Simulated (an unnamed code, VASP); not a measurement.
HfO2 in VASP and in the unnamed code

```xyz
6
Lattice="4.8382 0.0000 0.0000 0.0000 4.8382 0.0000 0.0000 0.0000 3.2203" Properties=species:S:1:pos:R:3 pbc="T T T"
Hf    0.3182   -0.3182    0.0000
Hf    2.4191    2.4191    1.6102
O     0.9431    3.8951    1.6102
O     1.4760    1.4760    0.0000
O     3.3622    3.3622    0.0000
O     3.8951    0.9431    1.6102
```

Alike in both runs: task single point; functional r2SCAN; k mesh 6 × 6 × 8; occupations gaussian, width 0.05 eV; no spin polarisation.

```csv
,VASP,unnamed code
version,VASP 6.6.1,unnamed code
potentials or method,"VASP PAW PBE potentials, release 64 (Hf_pv, O)","scalar-relativistic, plane waves, PAW"
plane-wave cutoff (eV),660,500
valence electrons in the cell,44,76
```

The unnamed code gave:

```
gap on the k mesh at the Fermi level (eV)                     : 3.21
least direct gap on the mesh (eV)                             : 3.65
pressure (GPa)                                                : 7.7
traceless stress, the component that is largest in VASP (GPa) : 22.03
rms of the force components (eV/Å)                            : 2.923
```

**Question.** Estimate VASP's values.

**Answer.** gap on the k mesh at the Fermi level (eV): 3.17; least direct gap on the mesh (eV): 3.61; pressure (GPa): 4.6; traceless stress, the component that is largest in VASP (GPa): 21.49; rms of the force components (eV/Å): 2.922.

VASP's potentials were made for PBE, not for r2SCAN. Atom by atom the forces differ by 0.033 eV/Å (rms over components). VASP's potentials hold 44 valence electrons a cell and the unnamed code's 76, so a difference there can come from the potentials and not from the codes.

Neither program's run includes spin-orbit coupling.

Run times:

- unnamed code: 50 s of wall time on 1 thread of an Intel Xeon Platinum 8259CL (Skylake/Cascade Lake), started by `dft run input.yaml --threads 1 --pin off --max-ram 2560MiB --backend cpu --events-out ev --progress --plain --runs-dir out`.

Each time is that of a single run on a host shared with other jobs, which can slow it. A time includes anything else that the run computed. The unnamed code was a development build. These times show the scale of the cost.
